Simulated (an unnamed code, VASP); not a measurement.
# One calculation of Al3InN4, two programs

```
CELL_PARAMETERS angstrom
-3.17495 0.00000 0.00000
0.00000 5.51958 0.01934
1.58748 -2.77751 -5.21674
ATOMIC_POSITIONS crystal
In 0.99628 0.32531 0.99255
Al 0.50073 0.83681 0.00145
Al 0.75388 0.42164 0.50775
Al 0.24280 0.90992 0.48560
N 0.79391 0.12463 0.58783
N 0.31259 0.65104 0.62518
N 0.57534 0.21661 0.15068
N 0.06048 0.75004 0.12096
```

Change from the starting cell: strained cell.

Alike in both runs: functional PBEsol; k mesh 10 × 6 × 10; occupations gaussian, width 0.02 eV; no spin polarisation.

The unnamed code relaxed the structure, and its values are those at the end. VASP's run is a single point on that final structure, the one shown.

```csv
,VASP,unnamed code
version,VASP 6.6.1,unnamed code
potentials or method,"VASP PAW PBE potentials, release 64 (In_d, Al, N)","scalar-relativistic, plane waves, PAW"
plane-wave cutoff (eV),600,420
valence electrons in the cell,42,42
```

```csv
,VASP,unnamed code,unnamed code less VASP
gap on the k mesh at the Fermi level (eV),2.26,2.26,0.000
least direct gap on the mesh (eV),2.26,2.26,0.000
pressure (GPa),3.6,3.7,+0.06
```

VASP's potentials were made for PBE, not for PBEsol, and the unnamed code warns of the same on its side. The functional is the same, so the differences come from potentials, cutoffs and numerics. The unnamed code's warnings: stress scf threshold loose.

How long it took:

- unnamed code: 15 s of wall time on 8 threads of an Intel Xeon 6975P-C (Granite Rapids), started by `dft run input.yaml --threads 8 --pin off --max-ram 22528MiB --backend cpu --events-out ev --progress --plain --runs-dir out`.

Each time is that of a single run on a shared host, so it is rough. The unnamed code's time covers its whole relaxation, of 6 steps. The unnamed code was a development build.
